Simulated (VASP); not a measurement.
# MgSe (Fm-3m) in VASP: elastic constants with r2SCAN

Aim: the elastic constants of MgSe with r2SCAN.

Everything below comes from runs of VASP 6.6.1. Logs are shortened: lines on timing, memory, paths and dates and some standing lists are left out, and cuts for length are marked.

**1. The cell of the first run**

It takes space group Fm-3m (No. 225, cubic). Conventional cell: a = 5.446 Å, b = 5.446 Å, c = 5.446 Å, α = 90.00°, β = 90.00°, γ = 90.00°. Within 3.6 Å of Mg (site symmetry m-3m) lie 6 Se at 2.72 Å. Se (site symmetry m-3m) has 6 Mg at 2.72 Å within 3.6 Å.

**2. Elastic constants, r2SCAN**

File INCAR:

```
SYSTEM = MgSe
ALGO = Normal ; EDIFF = 1E-8
ENCUT = 660 ; GGA_COMPAT = .FALSE.
IBRION = 6 ; ISIF = 3
ISMEAR = 0 ; LASPH = .TRUE.
LCHARG = .FALSE. ; LMIXTAU = .TRUE.
LREAL = .FALSE. ; LWAVE = .FALSE.
METAGGA = R2SCAN ; NELM = 120
NFREE = 2 ; NSW = 1
POTIM = 0.015 ; PREC = Accurate
SIGMA = 0.01
```

File KPOINTS:

```
k-points
0
G
  8 8 8
  0 0 0
```

File POSCAR:

```
MgSe
1.0
    0.0000000000      2.7228452135      2.7228452135
    2.7228452135      0.0000000000      2.7228452135
    2.7228452135      2.7228452135      0.0000000000
Mg Se
1 1
Direct
    0.0000000000      0.0000000000      0.0000000000
    0.5000000000      0.5000000000      0.5000000000
```

Potentials or basis: VASP PAW PBE potentials, release 64 (Mg, Se).

The run is started by

```console
cat potpaw_PBE.64/Mg/POTCAR potpaw_PBE.64/Se/POTCAR > POTCAR
mpirun -np 1 vasp_std > vasp.out
```

OUTCAR:

```text
SYSTEM = MgSe
   EDIFF = 1E-8
   ENCUT = 660
   IBRION = 6
   ISIF = 3
   ISMEAR = 0
   LASPH = .TRUE.
   LREAL = .FALSE.
   METAGGA = R2SCAN
   NELM = 120
   NFREE = 2
   NSW = 1
   POTIM = 0.015
   PREC = Accurate

 ion  position               nearest neighbor table
   1  0.000  0.000  0.000-   2 2.72   2 2.72   2 2.72   2 2.72   2 2.72   2 2.72
   2  0.500  0.500  0.500-   1 2.72   1 2.72   1 2.72   1 2.72   1 2.72   1 2.72

  LATTYP: Found a face centered cubic cell.
 ALAT       =     5.4456904270

  Lattice vectors:

 A1 = (   0.0000000000,   2.7228452135,   2.7228452135)
 A2 = (   2.7228452135,   0.0000000000,   2.7228452135)
 A3 = (   2.7228452135,   2.7228452135,   0.0000000000)

Analysis of symmetry for initial positions (statically):
=====================================================================
 Subroutine PRICEL returns:
 Original cell was already a primitive cell.

 Routine SETGRP: Setting up the symmetry group for a
 face centered cubic supercell.

 Subroutine GETGRP returns: Found 48 space group operations
 (whereof 48 operations were pure point group operations)
 out of a pool of 48 trial point group operations.

The static configuration has the point symmetry O_h .

Analysis of symmetry for dynamics (positions and initial velocities):
=====================================================================
 Subroutine PRICEL returns:
 Original cell was already a primitive cell.

 Routine SETGRP: Setting up the symmetry group for a
 face centered cubic supercell.

 Subroutine GETGRP returns: Found 48 space group operations
 (whereof 48 operations were pure point group operations)
 out of a pool of 48 trial point group operations.

The dynamic configuration has the point symmetry O_h .

 Subroutine INISYM returns: Found 48 space group operations
 (whereof 48 operations are pure point group operations),
 and found     1 'primitive' translations

----------------------------------------------------------------------------------------

                                     Primitive cell

  volume of cell :      40.3737

  direct lattice vectors                    reciprocal lattice vectors
     0.000000000  2.722845213  2.722845213    -0.183631445  0.183631445  0.183631445
     2.722845213  0.000000000  2.722845213     0.183631445 -0.183631445  0.183631445
     2.722845213  2.722845213  0.000000000     0.183631445  0.183631445 -0.183631445

  length of vectors
     3.850684629  3.850684629  3.850684629     0.318058992  0.318058992  0.318058992

  position of ions in fractional coordinates (direct lattice)
     0.000000000  0.000000000  0.000000000
     0.500000000  0.500000000  0.500000000

  ion indices of the primitive-cell ions
   primitive index   ion index
                 1           1
                 2           2

----------------------------------------------------------------------------------------

 KPOINTS: k-points

Automatic generation of k-mesh.
 Grid dimensions read from file:
 generate k-points for:    8    8    8

 Generating k-lattice:

  Cartesian coordinates                     Fractional coordinates (reciprocal lattice)
[... 106 lines left out ...]
  ---------------------------------------------------
  free energy    TOTEN  =       -21.38070182 eV

  energy without entropy =      -21.38070182  energy(sigma->0) =      -21.38070182

------------------------ aborting loop because EDIFF is reached ----------------------------------------

  FORCE on cell =-STRESS in cart. coord.  units (eV):
  Direction    XX          YY          ZZ          XY          YZ          ZX
  --------------------------------------------------------------------------------------
  -------------------------------------------------------------------------------------
  Total        0.1710369      0.1710369      0.1710369      0.0000000     -0.0000000      0.0000000
  in kB        6.7873721      6.7873721      6.7873721      0.0000000     -0.0000000      0.0000000
  external PRESSURE =       6.7873721 kB  Pullay stress =       0.0000000 kB
[... 89 lines left out ...]
  FREE ENERGIE OF THE ION-ELECTRON SYSTEM (eV)
  ---------------------------------------------------
  free  energy   TOTEN  =       -21.3741854519 eV

  energy  without entropy=      -21.3741854519  energy(sigma->0) =      -21.37418545

[... ionic steps 4 to 14 ...]

--------------------------------------- Ionic step       15  -------------------------------------------

 number of electron       8.0000000 magnetization

------------------------ aborting loop because EDIFF is reached ----------------------------------------
[... 67 lines left out ...]
--------------------------------------- Ionic step       17  -------------------------------------------

 number of electron       8.0000000 magnetization

 Free energy of the ion-electron system (eV)
  ---------------------------------------------------
  ext. energy  EPLUGINS =         0.00000000
  ---------------------------------------------------
  free energy    TOTEN  =       -21.38042212 eV

  energy without entropy =      -21.38042212  energy(sigma->0) =      -21.38042212

 E-fermi :   3.0674     XC(G=0):  -9.8689

 val. band max:        2.9938092369   @ k =   0.0000   0.0000   0.0000
 cond. band min:       5.4600177834   @ k =   0.5000   0.5000   0.0000
 fundamental gap:      2.4662085465
 Fermi energy:         3.0674465346

 k-point     1 :       0.0000    0.0000    0.0000
  band No.  band energies     occupation
      1     -10.4111      2.00000
      2       2.9934      2.00000
      3       2.9938      2.00000
      4       2.9938      2.00000
      5       6.5107      0.00000
      6      11.0172      0.00000
      7      11.0172      0.00000
      8      11.0177      0.00000
[... 243 lines left out ...]
 k-point    24 :      -0.3750    0.2500    0.1250
  band No.  band energies     occupation
      1      -9.0661      2.00000
      2      -1.4721      2.00000
      3       0.7451      2.00000
      4       1.7595      2.00000
      5       8.3916      0.00000
      6       9.1057      0.00000
      7      11.4563      0.00000
      8      12.8860      0.00000

 [... further k-points ...]

------------------------ aborting loop because EDIFF is reached ----------------------------------------

  FORCE on cell =-STRESS in cart. coord.  units (eV):
  Direction    XX          YY          ZZ          XY          YZ          ZX
  --------------------------------------------------------------------------------------
  -------------------------------------------------------------------------------------
  Total        0.1764692      0.1705846      0.1705846      0.0000000     -0.0000000     -0.0000000
  in kB        7.0029435      6.7694209      6.7694209      0.0000000     -0.0000000     -0.0000000
  external PRESSURE =       6.8472618 kB  Pullay stress =       0.0000000 kB
[... 17 lines left out ...]
  FREE ENERGIE OF THE ION-ELECTRON SYSTEM (eV)
  ---------------------------------------------------
  free  energy   TOTEN  =       -21.3804221167 eV

  energy  without entropy=      -21.3804221167  energy(sigma->0) =      -21.38042212

 INTERNAL STRAIN TENSORS FROM STRAINED CELLS
 ============================================

 INTERNAL STRAIN TENSOR FOR ION    1 for displacements in x,y,z  (eV/Angst):
          X           Y           Z          XY          YZ          ZX
  --------------------------------------------------------------------------------
  x    -0.00000     0.00000     0.00000    -0.00000     0.00000     0.00000
  y    -0.00000     0.00000     0.00000    -0.00000     0.00000     0.00000
  z     0.00000    -0.00000     0.00000     0.00000     0.00000     0.00000

 INTERNAL STRAIN TENSORS FROM DISPLACED ATOMS
 ============================================

 INTERNAL STRAIN TENSOR FOR ION    1 for displacements in x,y,z  (eV/Angst):
          X           Y           Z          XY          YZ          ZX
  --------------------------------------------------------------------------------
  x     0.00000     0.00000     0.00000     0.00000     0.00000     0.00000
  y     0.00000     0.00000     0.00000     0.00000     0.00000     0.00000
  z     0.00000     0.00000     0.00000     0.00000     0.00000     0.00000

 INTERNAL STRAIN TENSOR FOR ION    2 for displacements in x,y,z  (eV/Angst):
          X           Y           Z          XY          YZ          ZX
  --------------------------------------------------------------------------------
  x     0.00000     0.00000     0.00000     0.00000     0.00000     0.00000
  y     0.00000     0.00000     0.00000     0.00000     0.00000     0.00000
  z     0.00000     0.00000     0.00000     0.00000     0.00000     0.00000

 Eigenvectors and eigenvalues of the dynamical matrix
 ----------------------------------------------------

   1 f  =    5.712917 THz    35.895317 2PiTHz  190.562402 cm-1    23.626716 meV
             X         Y         Z           dx          dy          dz
      0.000000  0.000000  0.000000     0.877251    0.000000    0.000000
      2.722845  2.722845  2.722845    -0.480033    0.000000    0.000000
[... 21 lines left out ...]
   6 f/i=    0.033343 THz     0.209502 2PiTHz    1.112214 cm-1     0.137897 meV
             X         Y         Z           dx          dy          dz
      0.000000  0.000000  0.000000    -0.141469   -0.425362    0.171712
      2.722845  2.722845  2.722845    -0.258531   -0.777341    0.313800

--------------------------------------------------------------------------------------------------------

 ELASTIC MODULI CONTR FROM IONIC RELAXATION (kBar)
 Direction    XX          YY          ZZ          XY          YZ          ZX
 --------------------------------------------------------------------------------
 XX           0.0000      0.0000      0.0000      0.0000      0.0000      0.0000
 YY           0.0000      0.0000      0.0000      0.0000      0.0000      0.0000
 ZZ           0.0000      0.0000      0.0000      0.0000      0.0000      0.0000
 XY           0.0000      0.0000      0.0000      0.0000      0.0000      0.0000
 YZ           0.0000      0.0000      0.0000      0.0000      0.0000      0.0000
 ZX           0.0000      0.0000      0.0000      0.0000      0.0000      0.0000
 --------------------------------------------------------------------------------

 TOTAL ELASTIC MODULI (kBar)
 Direction    XX          YY          ZZ          XY          YZ          ZX
 --------------------------------------------------------------------------------
 XX        1320.5983    380.8602    380.8602      0.0000     -0.0000      0.0000
 YY         380.8602   1320.5983    380.8602      0.0000      0.0000     -0.0000
 ZZ         380.8602    380.8602   1320.5983     -0.0000      0.0000     -0.0000
 XY           0.0000      0.0000     -0.0000    495.9800      0.0000      0.0000
 YZ          -0.0000      0.0000      0.0000      0.0000    495.9800      0.0000
 ZX           0.0000     -0.0000     -0.0000      0.0000      0.0000    495.9800
 --------------------------------------------------------------------------------
```

Run time: 13 min. Hardware: 1 thread of Intel Xeon 6975P-C (Granite Rapids), shared host; peak memory 0.31 GiB.

What came out:

```
Elastic constants C11, C12, C44                         : 133, 39, 50 GPa
Voigt bulk modulus                                      : 70 GPa
Highest phonon frequency at Γ, LO-TO splitting left out : 191 cm⁻¹
```

Phonon frequencies in cm⁻¹ (negative: imaginary):
| q point | frequencies |
| --- | --- |
| (0.000, 0.000, 0.000) | -1 -1 -1 191 191 191 |

Elastic tensor in Voigt notation (GPa, in the Cartesian axes of the cell as first typed):
```
133  39  39   0   0   0
 39 133  39   0   0   0
 39  39 133   0   0   0
  0   0   0  50   0   0
  0   0   0   0  50   0
  0   0   0   0   0  50
```

Clamped-ion elastic tensor (GPa):
```
133  39  39   0   0   0
 39 133  39   0   0   0
 39  39 133   0   0   0
  0   0   0  50   0   0
  0   0   0   0  50   0
  0   0   0   0   0  50
```

On the elastic constants: the cell is under a pressure of 0.68 GPa, the mean of the first three numbers on the first "in kB" line of OUTCAR. With IBRION = 6, VASP's tables follow a convention in which the nine constants of the upper-left block (C11, C12, …, C33) lack the cell's pressure, while stability, moduli and sound speeds follow from the slopes of stress against strain, which include it. So 0.68 GPa was added to those nine, and the others, such as C44, are unchanged. That makes C11 133 GPa in place of 132, and the Voigt bulk modulus 70 GPa in place of 69. The table in the OUTCAR excerpt is as VASP printed it.

Caveat: the PAW data sets were made with another functional, which shifts forces and pressure a little.
